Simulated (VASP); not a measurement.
# ZnS (F-43m) in VASP: single point with PBE

Aim: the single point of ZnS with PBE.

Everything below comes from runs of VASP 6.6.1. Logs are shortened: lines on timing, memory, paths and dates and some standing lists are left out, and cuts for length are marked.

## 1. The cell of the first run

The structure is cubic, space group F-43m (No. 216). Conventional cell: a = 5.444 Å, b = 5.444 Å, c = 5.444 Å, α = 90.00°, β = 90.00°, γ = 90.00°. Within 3.1 Å of Zn (site symmetry -43m) lie 4 S at 2.36 Å. Within 3.1 Å of S (site symmetry -43m) lie 4 Zn at 2.36 Å.

## 2. Single point, PBE

File INCAR:

```
SYSTEM = ZnS
ALGO = Normal
EDIFF = 1E-6
ENCUT = 500
GGA = PE
GGA_COMPAT = .False.
ISIF = 2
ISMEAR = 0
LASPH = .True.
LCHARG = .False.
LREAL = .False.
LWAVE = .False.
NBANDS = 16
NELM = 120
PREC = Accurate
SIGMA = 0.02
```

File KPOINTS:

```
k-points
0
Gamma
  8 8 8
  0 0 0
```

File POSCAR:

```
ZnS
1.0
    0.0000000000      2.7218243422      2.7218243422
    2.7218243422      0.0000000000      2.7218243422
    2.7218243422      2.7218243422      0.0000000000
Zn S
1 1
Direct
    0.0000000000      0.0000000000      0.0000000000
    0.2500000000      0.2500000000      0.2500000000
```

Potentials or basis: VASP PAW PBE potentials, release 64 (Zn, S).

Launch:

```
cat potpaw_PBE.64/Zn/POTCAR potpaw_PBE.64/S/POTCAR > POTCAR
mpirun -np 1 vasp_std > vasp.out
```

OUTCAR:

```text
SYSTEM = ZnS
   EDIFF = 1E-6
   ENCUT = 500
   GGA = PE
   ISIF = 2
   ISMEAR = 0
   LASPH = .True.
   LREAL = .False.
   NELM = 120
   PREC = Accurate

 ion  position               nearest neighbor table
   1  0.000  0.000  0.000-   2 2.36   2 2.36   2 2.36   2 2.36
   2  0.250  0.250  0.250-   1 2.36   1 2.36   1 2.36   1 2.36

  LATTYP: Found a face centered cubic cell.
 ALAT       =     5.4436486844

  Lattice vectors:

 A1 = (   0.0000000000,   2.7218243422,   2.7218243422)
 A2 = (   2.7218243422,   0.0000000000,   2.7218243422)
 A3 = (   2.7218243422,   2.7218243422,   0.0000000000)

Analysis of symmetry for initial positions (statically):
=====================================================================
 Subroutine PRICEL returns:
 Original cell was already a primitive cell.

 Routine SETGRP: Setting up the symmetry group for a
 face centered cubic supercell.

 Subroutine GETGRP returns: Found 24 space group operations
 (whereof 24 operations were pure point group operations)
 out of a pool of 48 trial point group operations.

The static configuration has the point symmetry T_d .

Analysis of symmetry for dynamics (positions and initial velocities):
=====================================================================
 Subroutine PRICEL returns:
 Original cell was already a primitive cell.

 Routine SETGRP: Setting up the symmetry group for a
 face centered cubic supercell.

 Subroutine GETGRP returns: Found 24 space group operations
 (whereof 24 operations were pure point group operations)
 out of a pool of 48 trial point group operations.

The dynamic configuration has the point symmetry T_d .

 Subroutine INISYM returns: Found 24 space group operations
 (whereof 24 operations are pure point group operations),
 and found     1 'primitive' translations

----------------------------------------------------------------------------------------

                                     Primitive cell

  volume of cell :      40.3283

  direct lattice vectors                    reciprocal lattice vectors
     0.000000000  2.721824342  2.721824342    -0.183700319  0.183700319  0.183700319
     2.721824342  0.000000000  2.721824342     0.183700319 -0.183700319  0.183700319
     2.721824342  2.721824342  0.000000000     0.183700319  0.183700319 -0.183700319

  length of vectors
     3.849240899  3.849240899  3.849240899     0.318178286  0.318178286  0.318178286

  position of ions in fractional coordinates (direct lattice)
     0.000000000  0.000000000  0.000000000
     0.250000000  0.250000000  0.250000000

  ion indices of the primitive-cell ions
   primitive index   ion index
                 1           1
                 2           2

----------------------------------------------------------------------------------------

 KPOINTS: k-points

Automatic generation of k-mesh.
 Grid dimensions read from file:
 generate k-points for:    8    8    8

 Generating k-lattice:

  Cartesian coordinates                     Fractional coordinates (reciprocal lattice)
    -0.022962540  0.022962540  0.022962540     0.125000000  0.000000000  0.000000000
     0.022962540 -0.022962540  0.022962540     0.000000000  0.125000000  0.000000000
     0.022962540  0.022962540 -0.022962540     0.000000000  0.000000000  0.125000000

  Length of vectors
     0.039772286  0.039772286  0.039772286

  Shift w.r.t. Gamma in fractional coordinates (k-lattice)
     0.000000000  0.000000000  0.000000000

 Subroutine IBZKPT returns following result:
 ===========================================

 Found     29 irreducible k-points:

 Following reciprocal coordinates:
            Coordinates               Weight
  0.000000  0.000000  0.000000      1.000000
  0.125000  0.000000  0.000000      8.000000
  0.250000  0.000000  0.000000      8.000000
  0.375000  0.000000  0.000000      8.000000
  0.500000  0.000000  0.000000      4.000000
  0.125000  0.125000  0.000000      6.000000
[... 16 lines left out ...]
  0.500000  0.250000  0.125000     48.000000
 -0.375000  0.250000  0.125000     24.000000
 [... further k-points ...]
   k-points           NKPTS =     29   k-points in BZ     NKDIM =     29   number of bands    NBANDS=     16
   number of dos      NEDOS =    301   number of ions     NIONS =      2
   total plane-waves  NPLWV =  21952
   dimension x,y,z NGX =    28 NGY =   28 NGZ =   28
   dimension x,y,z NGXF=    56 NGYF=   56 NGZF=   56
   ions per type =               1   1
   NGX,Y,Z   is equivalent  to a cutoff of  12.09, 12.09, 12.09 a.u.
   NGXF,Y,Z  is equivalent  to a cutoff of  24.19, 24.19, 24.19 a.u.
 SYSTEM =  ZnS
   PREC   = accura    normal or accurate (medium, high low for compatibility)
   ISTART =      0    job   : 0-new  1-cont  2-samecut
   ICHARG =      2    charge: 1-file 2-atom 10-const
   ISPIN  =      1    spin polarized calculation?
   LNONCOLLINEAR =      F non collinear calculations
   LSORBIT =      F    spin-orbit coupling
   LASPH  =      T    aspherical Exc in radial PAW
   ENCUT  =  500.0 eV  36.75 Ry    6.06 a.u.   7.02  7.02  7.02*2*pi/ulx,y,z
   NELM   =    120;   NELMIN=  2; NELMDL= -5     # of ELM steps
   EDIFF  = 0.1E-05   stopping-criterion for ELM
   LREAL  =      F    real-space projection
   EDIFFG = 0.1E-04   stopping-criterion for IOM
   NSW    =      0    number of steps for IOM
   IBRION =     -1    ionic relax: 0-MD 1-quasi-New 2-CG
   NFREE  =      0    steps in history (QN), initial steepest desc. (CG)
   ISIF   =      2    stress and relaxation
   ISYM   =      2    0-nonsym 1-usesym 2-fastsym
   POTIM  = 0.5000    time-step for ionic-motion
   TEBEG  =    0.0;   TEEND  =   0.0 temperature during run
   PSTRESS=    0.0 pullay stress
   NELECT =      18.0000    total number of electrons
   NUPDOWN=      -1.0000    fix difference up-down
   EMIN   =  10.00;   EMAX   =-10.00  energy-range for DOS
   EFERMI =   0.00;   METHOD = LEGACY
   ISMEAR =     0;   SIGMA  =   0.02  broadening in eV -4-tet -1-fermi 0-gaus
   EFERMI_NEDOS =   21; number of points for ismear=-14 and -15
   IALGO  =     38    algorithm
   IMIX   =      4    mixing-type and parameters
     AMIX     =   0.40;   BMIX     =  1.00
     AMIX_MAG =   1.60;   BMIX_MAG =  1.00
  volume/ion in A,a.u.               =      20.16       136.07
  Fermi-wavevector in a.u.,A,eV,Ry     =   1.251110  2.364256 21.296884  1.565277
  Thomas-Fermi vector in A             =   2.385073
   LORBIT       =      0    0 simple, 1 ext, 2 COOP (PROOUT), +10 PAW based schemes
   GGA     = PE    functional components
   LHFCALC =     F    Hartree Fock is set to
   AEXX    =    0.0000 exact exchange contribution
   IVDW    =     0    specifies the selected vdW correction
   LEPSILON=     F    determine dielectric tensor
   LRPA    =     F    only Hartree local field effects (RPA)
 non-spin polarized calculation
 Gauss-broadening in eV      SIGMA  =   0.02
  energy-cutoff  :      500.00
  volume of cell :       40.33
 maximum number of plane-waves:      1036
   NGX = 13   NGY = 13   NGZ = 13

 number of electron      17.9999988 magnetization

 Free energy of the ion-electron system (eV)
  ---------------------------------------------------
  ext. energy  EPLUGINS =         0.00000000
  ---------------------------------------------------
  free energy    TOTEN  =        -6.85211959 eV

  energy without entropy =       -6.85211959  energy(sigma->0) =       -6.85211959

 E-fermi :   2.0291     XC(G=0):  -9.5274

 val. band max:        1.9053974571   @ k =   0.0000   0.0000   0.0000
 cond. band min:       3.9234827917   @ k =   0.0000   0.0000   0.0000
 fundamental gap:      2.0180853346
 Fermi energy:         2.0291403444

 k-point     1 :       0.0000    0.0000    0.0000
  band No.  band energies     occupation
      1     -11.0846      2.00000
      2      -4.3496      2.00000
      3      -4.3496      2.00000
      4      -4.3496      2.00000
      5      -3.8772      2.00000
      6      -3.8772      2.00000
[... 8 lines left out ...]
     15      13.6420      0.00000
     16      13.6527      0.00000

 k-point     2 :       0.1250    0.0000    0.0000
  band No.  band energies     occupation
      1     -10.9723      2.00000
      2      -4.3466      2.00000
      3      -4.3296      2.00000
      4      -4.3296      2.00000
      5      -3.8787      2.00000
      6      -3.8787      2.00000
[... 8 lines left out ...]
     15      13.0592      0.00000
     16      14.4470      0.00000

 k-point     3 :       0.2500    0.0000    0.0000
  band No.  band energies     occupation
      1     -10.6797      2.00000
      2      -4.2953      2.00000
      3      -4.2856      2.00000
      4      -4.2856      2.00000
      5      -3.8756      2.00000
      6      -3.8756      2.00000
[... 8 lines left out ...]
     15      12.8599      0.00000
     16      14.0499      0.00000

 k-point     4 :       0.3750    0.0000    0.0000
  band No.  band energies     occupation
      1     -10.3488      2.00000
      2      -4.2508      2.00000
      3      -4.2508      2.00000
      4      -4.0781      2.00000
      5      -3.8597      2.00000
      6      -3.8597      2.00000
[... 8 lines left out ...]
     15      13.9423      0.00000
     16      13.9423      0.00000
[... 324 lines left out ...]
 k-point    22 :       0.3750    0.2500    0.1250
  band No.  band energies     occupation
      1     -10.4507      2.00000
      2      -4.3188      2.00000
      3      -4.2226      2.00000
      4      -4.1953      2.00000
      5      -3.8975      2.00000
      6      -3.8412      2.00000
[... 8 lines left out ...]
     15      14.6302      0.00000
     16      16.8506      0.00000

 k-point    23 :       0.5000    0.2500    0.1250
  band No.  band energies     occupation
      1     -10.1746      2.00000
      2      -4.2392      2.00000
      3      -4.1927      2.00000
      4      -4.0494      2.00000
      5      -3.8596      2.00000
      6      -3.8048      2.00000
[... 8 lines left out ...]
     15      15.5566      0.00000
     16      16.1395      0.00000

 k-point    24 :      -0.3750    0.2500    0.1250
  band No.  band energies     occupation
      1     -10.0513      2.00000
      2      -4.2255      2.00000
      3      -4.1729      2.00000
      4      -3.9247      2.00000
      5      -3.8648      2.00000
      6      -3.6186      2.00000
[... 8 lines left out ...]
     15      15.2857      0.00000
     16      16.0645      0.00000

 [... further k-points ...]

------------------------ aborting loop because EDIFF is reached ----------------------------------------

  FORCE on cell =-STRESS in cart. coord.  units (eV):
  Direction    XX          YY          ZZ          XY          YZ          ZX
  --------------------------------------------------------------------------------------
  -------------------------------------------------------------------------------------
  Total        0.0343479      0.0343479      0.0343479     -0.0000000      0.0000000     -0.0000000
  in kB        1.3645866      1.3645866      1.3645866     -0.0000000      0.0000000     -0.0000000
  external PRESSURE =       1.3645866 kB  Pullay stress =       0.0000000 kB

 VOLUME and BASIS-vectors are now :
 -----------------------------------------------------------------------------
  energy-cutoff  :      500.00
  volume of cell :       40.33
      direct lattice vectors                 reciprocal lattice vectors
     0.000000000  2.721824342  2.721824342    -0.183700319  0.183700319  0.183700319
     2.721824342  0.000000000  2.721824342     0.183700319 -0.183700319  0.183700319
     2.721824342  2.721824342  0.000000000     0.183700319  0.183700319 -0.183700319

 POSITION                                       TOTAL-FORCE (eV/Angst)
 -----------------------------------------------------------------------------------
      0.00000      0.00000      0.00000         0.000000      0.000000     -0.000000
      1.36091      1.36091      1.36091        -0.000000     -0.000000      0.000000
 -----------------------------------------------------------------------------------
    total drift:                                0.000000      0.000000      0.000000

  FREE ENERGIE OF THE ION-ELECTRON SYSTEM (eV)
  ---------------------------------------------------
  free  energy   TOTEN  =        -6.8521195945 eV

  energy  without entropy=       -6.8521195945  energy(sigma->0) =       -6.85211959
```

It took 8.3 s on 1 thread of Intel Xeon 8481C, shared host; peak memory 0.16 GiB.

Results:

| Quantity | Value |
| --- | --- |
| Free energy | -6.8521 eV |
| Pressure | 0.1 GPa |
| Band gap on the k mesh | 2.02 eV |
